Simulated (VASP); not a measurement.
In2O3: single point with LDA

**Experimental background.**

From “Fabrication and performance enhancement of an In2O3/BiVO4 heterojunction for N-butanol gas sensing applications”, 2024, pmc:11650617, for a powder of In2O3: band gap 3.08 eV (optical).

The system is In2O3.

```
In O
1.0
     2.73089    1.57668    4.79072
    -2.73089    1.57668    4.79072
     0.00000   -3.15336    4.79072
In O
4 6
Direct
  0.35768 0.35768 0.35768
  0.14232 0.14232 0.14232
  0.64232 0.64232 0.64232
  0.85768 0.85768 0.85768
  0.54553 0.95447 0.25000
  0.25000 0.54553 0.95447
  0.95447 0.25000 0.54553
  0.45447 0.04553 0.75000
  0.75000 0.45447 0.04553
  0.04553 0.75000 0.45447
```

```json
{"Program": "VASP 6.6.1", "Task": "single point", "Functional": "LDA", "Potentials or basis": "VASP PAW LDA potentials, release 64 (In_d, O)", "Cutoff": "600 eV", "k mesh": "6 × 6 × 6", "Occupations": "gaussian, width 0.02 eV", "Spin": "no spin polarisation"}
```

| Item | Value |
| --- | --- |
| Pressure | 0.6 GPa |
| Largest force | 0.004 eV/Å |
| Band gap on the k mesh | 1.31 eV (least direct gap 1.34 eV) |

Forces on the atoms (eV/Å):
```
In   0.000  0.000  0.000
In   0.000  0.000  0.000
In   0.000  0.000  0.000
In   0.000  0.000  0.000
O   -0.004  0.000  0.000
O    0.002 -0.004  0.000
O    0.002  0.004  0.000
O    0.004  0.000  0.000
O   -0.002  0.004  0.000
O   -0.002 -0.004  0.000
```

Stress tensor (GPa, compression positive):
```
0.64 0.00 0.00
0.00 0.64 0.00
0.00 0.00 0.47
```

Levels at points of the mesh, in eV from the valence-band top:
```csv
k point,band 41,band 42,band 43,band 44,band 45,band 46,band 47,band 48
"(0.00, 0.00, 0.00)",-0.28,-0.28,-0.03,-0.03,1.31,5.41,6.26,7.19
"(0.50, 0.00, 0.00)",-0.75,-0.75,-0.07,-0.07,4.99,4.99,5.86,5.86
"(0.50, 0.50, 0.00)",-0.58,-0.34,-0.08,-0.04,5.25,5.52,6.46,6.51
"(0.50, 0.50, 0.50)",-0.20,-0.20,-0.20,-0.20,4.42,4.42,7.21,7.21
```

Wall time 4.9 min on 1 thread of Intel(R) Xeon(R) Platinum 8259CL CPU @ 2.50GHz (Skylake/Cascade Lake), with other jobs on the host, peak memory 0.37 GiB.

Measured gap of In2O3: 3.08 eV (optical; powder; “Fabrication and performance enhancement of an In2O3/BiVO4 heterojunction for N-butanol gas sensing applications”, 2024, pmc:11650617). This calculation gives 1.31 eV (-1.77 eV). So large a miss can be the level of theory's own, or it may mean another phase, state or a wrong row. Spin-orbit coupling on In is left out. The value is that of LDA on a finite k mesh, which can miss the band edges, without temperature or zero-point motion. Semilocal functionals fall short of measured gaps as a rule.

Caveat: spin-orbit coupling is left out, which moves the levels of the heavy elements.
